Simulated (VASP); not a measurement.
A run of VASP 6.6.1 is set up as follows.

INCAR

```
SYSTEM = Dy2Be3O
ALGO     = Normal         ! electronic algorithm
EDIFF    = 1E-6           ! SCF threshold, eV
ENCUT    = 600            ! plane-wave cutoff, eV
GGA      = PE             ! functional
GGA_COMPAT= .False.      
ISIF     = 2              ! what is computed and relaxed
ISMEAR   = 0              ! smearing method
LASPH    = .True.         ! aspherical terms in the spheres
LCHARG   = .False.        ! write CHGCAR
LMAXMIX  = 6              ! l up to which the mixer works
LREAL    = .False.        ! projectors in reciprocal space
LWAVE    = .False.        ! write WAVECAR
NBANDS   = 24             ! bands
NELM     = 200            ! most SCF steps
PREC     = Accurate       ! precision mode
SIGMA    = 0.1            ! smearing width, eV
```

KPOINTS

```
k-points
0
Gamma
  6 6 4
  0 0 0
```

The input POSCAR:

```
Dy2Be3O
1.0
    4.4998517126      0.0000000000      0.0000000000
   -2.2499258563      3.8969858964      0.0000000000
    0.0000000000      0.0000000000      5.1894742523
Dy Be O
2 3 1
Direct
    0.3333333333      0.6666666667      0.0000000000
    0.6666666667      0.3333333333      0.0000000000
    0.5665569067      0.0000000000      0.5000000000
    0.0000000000      0.5665569067      0.5000000000
    0.4334430933      0.4334430933      0.5000000000
    0.0000000000      0.0000000000      0.0000000000
```

Potentials or basis: VASP PAW PBE potentials, release 64 (Dy_3, Be, O), 4f in core.

Command:

```bash
$ cat potpaw_PBE.64/Dy_3/POTCAR potpaw_PBE.64/Be/POTCAR potpaw_PBE.64/O/POTCAR > POTCAR
$ mpirun -np 1 vasp_std > vasp.out
```

**Question.** Predict the largest force.

**Answer.** 0.010 eV/Å.

**Question.** Predict the pressure.

**Answer.** 0.6 GPa.

Stress tensor (GPa, compression positive):
```
0.69 0.00 0.00
0.00 0.69 0.00
0.00 0.00 0.44
```

Caveat: spin-orbit coupling is left out, which moves the levels of the heavy elements; the 4f electrons are frozen in the core, so they carry no moment and show no levels; the run has no spin polarisation. Spin polarisation is off, so any magnetic state and its effect on volume and gap are missing.

Time and hardware: the PBE single point behind this (6 atoms in its input) took 54 s (wall time) on one MPI rank of Intel Xeon Platinum 8559C (Emerald Rapids). The host was shared with other jobs, which can slow a run.
